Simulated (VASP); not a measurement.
Input of a VASP 6.6.1 run:

INCAR

```
PREC = Accurate
ENCUT = 500
EDIFF = 1E-6
ISMEAR = 0
SIGMA = 0.01
LREAL = False
LASPH = True
NELM = 120
ALGO = Normal
ISIF = 2
LWAVE = False
LCHARG = True
GGA = PE
LELF = True
LVHAR = True
NBANDS = 18
GGA_COMPAT = False
```

The input KPOINTS:

```
Automatic mesh
0
Gamma
  4 4 3
```

File POSCAR:

```
P
1.0
    1.6477431241     -5.4650377251      0.0000000000
    1.6477431241      5.4650377251      0.0000000000
    0.0000000000      0.0000000000      4.5436355900
P
4
Direct
    0.9041431300      0.0958568700      0.5888151700
    0.0958568700      0.9041431300      0.4111848300
    0.5958568700      0.4041431300      0.0888151700
    0.4041431300      0.5958568700      0.9111848300
```

Potentials or basis: VASP PAW PBE potentials, release 64 (P).

The run is started by

```sh
$ cat potpaw_PBE.64/P/POTCAR > POTCAR
$ mpirun -np 1 vasp_std > vasp.out
```

**Question.** What does it give for the pressure?

**Answer.** 1.9 GPa.

**Question.** What does it give for the largest force?

**Answer.** 0.266 eV/Å.

**Question.** What does it give for the band gap on the k mesh?

**Answer.** 0.11 eV.

Forces on the atoms (eV/Å):
```
P    0.000  0.058 -0.260
P    0.000 -0.058  0.260
P    0.000 -0.058 -0.260
P    0.000  0.058  0.260
```

Caveat: the k points lie up to 0.50 Å⁻¹ apart. A k mesh can miss the band edges.

Cost: the PBE single point behind this (4 atoms in its input) took 31 s of wall time on one MPI rank of Intel Xeon 8481C. The host was shared with other jobs.
